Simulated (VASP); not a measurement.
# ZrSi3O8 (Pmm2) in VASP: single point with r2SCAN

Aim: the single point of ZrSi3O8 with r2SCAN.

All numbers are computed with VASP 6.6.1; they aren't measurements. Logs are shortened: lines on timing, memory, paths and dates and some standing lists are left out, and cuts for length are marked.

### Step 1. The cell of the first run

Symmetry: Pmm2, No. 25, orthorhombic system. Conventional cell: a = 3.470 Å, b = 5.814 Å, c = 5.746 Å, α = 90.00°, β = 90.00°, γ = 90.00°. Within 2.5 Å of Zr (site symmetry mm2) lie 6 O at 1.89 to 2.41 Å. Within 2.2 Å of Si (site symmetry m) lie 6 O at 1.66 to 2.15 Å. Within 2.2 Å of Si (site symmetry mm2) lie 6 O at 1.64 to 2.04 Å. Within 2.4 Å of O (site symmetry mm2) lie 2 Si at 1.76 Å and 1 O at 2.33 Å. O (site symmetry mm2) has 2 Si at 2.01 Å and 2 Zr at 2.02 Å and 5 O at 2.33 to 2.46 Å within 2.7 Å. Within 2.5 Å of O (site symmetry m) lie 3 Si at 1.83 to 2.04 Å and 1 Zr at 2.41 Å and 4 O at 2.44 to 2.46 Å. Within 2.2 Å of O (site symmetry m) lie 1 Si at 1.64 Å and 1 Zr at 1.89 Å. Within 2.2 Å of O (site symmetry mm2) lie 2 Si at 1.66 Å.

### Step 2. Single point, r2SCAN

The input, POSCAR:

```
ZrSi3O8
1.0
    3.4697053212      0.0000000000      0.0000000000
    0.0000000000      5.8136477286      0.0000000000
    0.0000000000      0.0000000000      5.7462840727
Zr Si O
1 3 8
Direct
    0.0000000000      0.0000000000      0.0220004624
    0.5000000000      0.2525720133      0.4418807464
    0.0000000000      0.5000000000      0.0788983185
    0.5000000000      0.7474279867      0.4418807464
    0.5000000000      0.0000000000      0.6093529988
    0.5000000000      0.0000000000      0.2036123611
    0.0000000000      0.2656605487      0.3430553872
    0.0000000000      0.2945889051      0.8838231679
    0.5000000000      0.5000000000      0.5856399592
    0.5000000000      0.5000000000      0.1629772969
    0.0000000000      0.7343394513      0.3430553872
    0.0000000000      0.7054110949      0.8838231679
```

The input, INCAR.step1:

```
PREC = Accurate
ENCUT = 520
ISMEAR = -1
SIGMA = 0.02
LREAL = F
LASPH = T
NELM = 100
NBANDS = 48
GGA = PE
ALGO = Normal
EDIFF = 1E-4
LWAVE = T
LCHARG = F
```

The input, INCAR.step2:

```
PREC = Accurate
ENCUT = 520
EDIFF = 1E-6
ISMEAR = -1
SIGMA = 0.02
LREAL = F
LASPH = T
NELM = 100
ALGO = Normal
ISIF = 2
LWAVE = F
LCHARG = F
METAGGA = R2SCAN
LMIXTAU = T
NBANDS = 48
ISTART = 1
```

The input, KPOINTS:

```
Automatic mesh
0
Gamma
  6 4 4
```

Potentials or basis: VASP PAW PBE potentials, release 64 (Zr_sv, Si, O).

Run with:

```bash
$ cat potpaw_PBE.64/Zr_sv/POTCAR potpaw_PBE.64/Si/POTCAR potpaw_PBE.64/O/POTCAR > POTCAR
$ cp INCAR.step1 INCAR
$ mpirun -np 1 vasp_std > vasp.out
$ cp INCAR.step2 INCAR
$ mpirun -np 1 vasp_std > vasp.out
```

OUTCAR:

```text
PREC = Accurate
   ENCUT = 520
   EDIFF = 1E-6
   ISMEAR = -1
   LREAL = F
   LASPH = T
   NELM = 100
   ISIF = 2
   METAGGA = R2SCAN
   ISTART = 1

 ion  position               nearest neighbor table
   1  0.000  0.000  0.022-   8 1.89  12 1.89   6 2.02   6 2.02   7 2.41  11 2.41   3 2.93   3 2.93
                             4 3.31   2 3.31   4 3.31   2 3.31
   2  0.500  0.253  0.442-   9 1.66   5 1.76   7 1.83   7 1.83   6 2.01  10 2.15   4 2.88   4 2.94
                             3 3.07   3 3.07   1 3.31   1 3.31
   3  0.000  0.500  0.079-   8 1.64  12 1.64  10 1.80  10 1.80   7 2.04  11 2.04   1 2.93   1 2.93
                             4 3.07   2 3.07   4 3.07   2 3.07
   4  0.500  0.747  0.442-   9 1.66   5 1.76  11 1.83  11 1.83   6 2.01  10 2.15   2 2.88   2 2.94
                             3 3.07   3 3.07   1 3.31   1 3.31
   5  0.500  0.000  0.609-   2 1.76   4 1.76
   6  0.500  0.000  0.204-   2 2.01   4 2.01   1 2.02   1 2.02
   7  0.000  0.266  0.343-   2 1.83   2 1.83   3 2.04   1 2.41
   8  0.000  0.295  0.884-   3 1.64   1 1.89
   9  0.500  0.500  0.586-   2 1.66   4 1.66
  10  0.500  0.500  0.163-   3 1.80   3 1.80   4 2.15   2 2.15
  11  0.000  0.734  0.343-   4 1.83   4 1.83   3 2.04   1 2.41
  12  0.000  0.705  0.884-   3 1.64   1 1.89

  LATTYP: Found a simple orthorhombic cell.
 ALAT       =     3.4697053212
 B/A-ratio  =     1.6561302879
 C/A-ratio  =     1.6755450940

  Lattice vectors:

 A1 = (  -3.4697053212,   0.0000000000,   0.0000000000)
 A2 = (   0.0000000000,   0.0000000000,   5.7462840727)
 A3 = (   0.0000000000,   5.8136477286,   0.0000000000)

Analysis of symmetry for initial positions (statically):
=====================================================================
 Subroutine PRICEL returns:
 Original cell was already a primitive cell.

 Routine SETGRP: Setting up the symmetry group for a
 simple orthorhombic supercell.

 Subroutine GETGRP returns: Found  4 space group operations
 (whereof  4 operations were pure point group operations)
 out of a pool of  8 trial point group operations.

The static configuration has the point symmetry C_2v.

Analysis of symmetry for dynamics (positions and initial velocities):
=====================================================================
 Subroutine PRICEL returns:
 Original cell was already a primitive cell.

 Routine SETGRP: Setting up the symmetry group for a
 simple orthorhombic supercell.

 Subroutine GETGRP returns: Found  4 space group operations
[... 135 lines left out ...]
   NUPDOWN=      -1.0000    fix difference up-down
   EMIN   =  10.00;   EMAX   =-10.00  energy-range for DOS
   EFERMI =   0.00;   METHOD = LEGACY
   ISMEAR =    -1;   SIGMA  =   0.02  broadening in eV -4-tet -1-fermi 0-gaus
   EFERMI_NEDOS =   21; number of points for ismear=-14 and -15
   IALGO  =     38    algorithm
   IMIX   =      4    mixing-type and parameters
     AMIX     =   0.40;   BMIX     =  1.00
     AMIX_MAG =   1.60;   BMIX_MAG =  1.00
  volume/ion in A,a.u.               =       9.66        65.18
  Fermi-wavevector in a.u.,A,eV,Ry     =   1.396828  2.639622 26.546706  1.951128
  Thomas-Fermi vector in A             =   2.520144
   LORBIT       =      0    0 simple, 1 ext, 2 COOP (PROOUT), +10 PAW based schemes
   METAGGA = R2SCAN    functional components
   LHFCALC =     F    Hartree Fock is set to
   AEXX    =    0.0000 exact exchange contribution
   IVDW    =     0    specifies the selected vdW correction
   LEPSILON=     F    determine dielectric tensor
   LRPA    =     F    only Hartree local field effects (RPA)
 non-spin polarized calculation
  energy-cutoff  :      520.00
  volume of cell :      115.91
 maximum number of plane-waves:      3157
 NGX is ok and might be reduce to    28
   NGX = 13   NGY = 21   NGZ = 21

 number of electron      71.9999986 magnetization

 Free energy of the ion-electron system (eV)
  ---------------------------------------------------
  ext. energy  EPLUGINS =         0.00000000
  ---------------------------------------------------
  free energy    TOTEN  =      -129.65548051 eV

  energy without entropy =     -129.65548051  energy(sigma->0) =     -129.65548051

 E-fermi :   5.9613     XC(G=0): -11.9838

 val. band max:        5.4657146902   @ k =   0.5000   0.0000   0.5000
 cond. band min:       9.8596685570   @ k =   0.0000   0.0000   0.0000
 fundamental gap:      4.3939538669
 Fermi energy:         5.9612608999

 k-point     1 :       0.0000    0.0000    0.0000
  band No.  band energies     occupation
      1     -43.1996      2.00000
      2     -21.3267      2.00000
      3     -21.0287      2.00000
      4     -20.6578      2.00000
      5     -16.3132      2.00000
      6     -14.4291      2.00000
[... 1213 lines left out ...]
     47      16.2496      0.00000
     48      17.0048      0.00000

 [... further k-points ...]

------------------------ aborting loop because EDIFF is reached ----------------------------------------

  FORCE on cell =-STRESS in cart. coord.  units (eV):
  Direction    XX          YY          ZZ          XY          YZ          ZX
  --------------------------------------------------------------------------------------
  -------------------------------------------------------------------------------------
  Total        0.1610236      0.8541459      0.1829811      0.0000000      0.0000000      0.0000000
  in kB        2.2257257     11.8063116      2.5292303      0.0000000      0.0000000      0.0000000
  external PRESSURE =       5.5204226 kB  Pullay stress =       0.0000000 kB

 VOLUME and BASIS-vectors are now :
 -----------------------------------------------------------------------------
  energy-cutoff  :      520.00
  volume of cell :      115.91
      direct lattice vectors                 reciprocal lattice vectors
     3.469705321  0.000000000  0.000000000     0.288208913  0.000000000  0.000000000
     0.000000000  5.813647729  0.000000000     0.000000000  0.172009046  0.000000000
     0.000000000  0.000000000  5.746284073     0.000000000  0.000000000  0.174025507

 POSITION                                       TOTAL-FORCE (eV/Angst)
 -----------------------------------------------------------------------------------
      0.00000      0.00000      0.12642        -0.000000     -0.000000      0.000221
      1.73485      1.46836      2.53917        -0.000000     -0.030252      0.038230
      0.00000      2.90682      0.45337        -0.000000     -0.000000      0.050975
      1.73485      4.34528      2.53917        -0.000000      0.030252      0.038230
      1.73485      0.00000      3.50152        -0.000000     -0.000000      0.011159
      1.73485      0.00000      1.17001        -0.000000     -0.000000      0.031977
      0.00000      1.54446      1.97129         0.000000      0.003535     -0.019495
      0.00000      1.71264      5.07870        -0.000000      0.007541     -0.089052
      1.73485      2.90682      3.36525        -0.000000     -0.000000      0.027438
      1.73485      2.90682      0.93651        -0.000000     -0.000000      0.018865
      0.00000      4.26919      1.97129         0.000000     -0.003535     -0.019495
      0.00000      4.10101      5.07870        -0.000000     -0.007541     -0.089052
 -----------------------------------------------------------------------------------
    total drift:                                0.000000      0.000000     -0.002719

  FREE ENERGIE OF THE ION-ELECTRON SYSTEM (eV)
  ---------------------------------------------------
  free  energy   TOTEN  =      -129.6554805115 eV

  energy  without entropy=     -129.6554805115  energy(sigma->0) =     -129.65548051
```

Run time: 12 min. Hardware: 1 thread of Intel Xeon Platinum 8259CL at 2.50GHz (Skylake/Cascade Lake), shared host; peak memory 0.36 GiB.

Results:

- Free energy: -129.6555 eV
- Pressure: 0.6 GPa
- Largest force: 0.089 eV/Å
- Band gap on the k mesh: 4.39 eV (least direct gap 4.48 eV)

Forces in eV/Å, atoms in the order of the input:
```
Zr   0.000  0.000  0.000
Si   0.000 -0.030  0.038
Si   0.000  0.000  0.051
Si   0.000  0.030  0.038
O    0.000  0.000  0.011
O    0.000  0.000  0.032
O    0.000  0.004 -0.019
O    0.000  0.008 -0.089
O    0.000  0.000  0.027
O    0.000  0.000  0.019
O    0.000 -0.004 -0.019
O    0.000 -0.008 -0.089
```

Levels at points of the mesh, in eV from the valence-band top:
```tsv
k point	band 32	band 33	band 34	band 35	band 36	band 37	band 38	band 39	band 40	band 41
(0.00, 0.00, 0.00)	-1.22	-0.80	-0.53	-0.30	-0.09	4.39	5.28	6.18	6.51	6.87
(0.50, 0.00, 0.00)	-1.09	-1.06	-0.83	-0.49	-0.14	5.16	5.71	6.15	7.22	7.85
(0.00, 0.50, 0.00)	-1.55	-1.14	-0.80	-0.72	-0.08	5.40	5.99	6.72	6.87	7.15
(0.50, 0.50, 0.00)	-1.47	-0.95	-0.92	-0.78	-0.23	5.31	5.76	5.91	7.65	9.10
(0.00, 0.00, 0.50)	-1.41	-1.03	-0.80	-0.42	-0.15	4.84	6.04	6.25	6.90	7.13
(0.50, 0.00, 0.50)	-1.46	-1.24	-0.14	-0.13	0.00	5.46	5.64	6.13	7.22	8.47
(0.00, 0.50, 0.50)	-1.46	-1.34	-0.70	-0.66	-0.65	5.43	5.96	6.91	7.09	7.44
(0.50, 0.50, 0.50)	-1.22	-1.04	-0.64	-0.28	-0.09	5.54	5.79	5.89	7.83	9.44
```

Caveat: the PAW data sets were made with another functional, which shifts forces and pressure a little. A k mesh can miss the band edges.
